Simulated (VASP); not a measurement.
A run of VASP 6.6.1 is set up as follows.

Contents of INCAR:

```
SYSTEM = KReSe2
  PREC = Accurate
  ENCUT = 520
  EDIFF = 1E-7
  ISMEAR = -1
  SIGMA = 0.05
  LREAL = .False.
  LASPH = .True.
  NELM = 80
  ALGO = Normal
  ISIF = 2
  LWAVE = .False.
  LCHARG = .False.
  GGA = PE
  NBANDS = 22
```

Contents of KPOINTS:

```
Automatic mesh
0
Gamma
  8 8 8
  0 0 0
```

The input POSCAR:

```
KReSe2
1.0
    1.9507150451      1.1262458572      7.0818399967
   -1.9507150451      1.1262458572      7.0818399967
    0.0000000000     -2.2524917143      7.0818399967
K Re Se
1 1 2
Direct
    0.5000000000      0.5000000000      0.5000000000
    0.0000000000      0.0000000000      0.0000000000
    0.2667000000      0.2667000000      0.2667000000
    0.7333000000      0.7333000000      0.7333000000
```

Potentials or basis: VASP PAW PBE potentials, release 64 (K_sv, Re, Se).

Command:

```sh
$ cat potpaw_PBE.64/K_sv/POTCAR potpaw_PBE.64/Re/POTCAR potpaw_PBE.64/Se/POTCAR > POTCAR
$ mpirun -np 1 vasp_std > vasp.out
```

(1) Estimate the largest force.

(2) Predict the band gap on the k mesh.

Answers

(1) 1.760 eV/Å.

(2) zero (bands 14 and 15 overlap by 0.61 eV).

Caveat: the cell stands under tension; spin-orbit coupling is left out, which moves the levels of the heavy elements; forces of over 1 eV/Å act on the atoms, so gaps and moduli don't describe the material at rest.

The PBE single point behind this (4 atoms in its input) needed 15 min of wall time on one MPI rank of Intel Xeon 8259CL. The host was shared, so the time is rough.
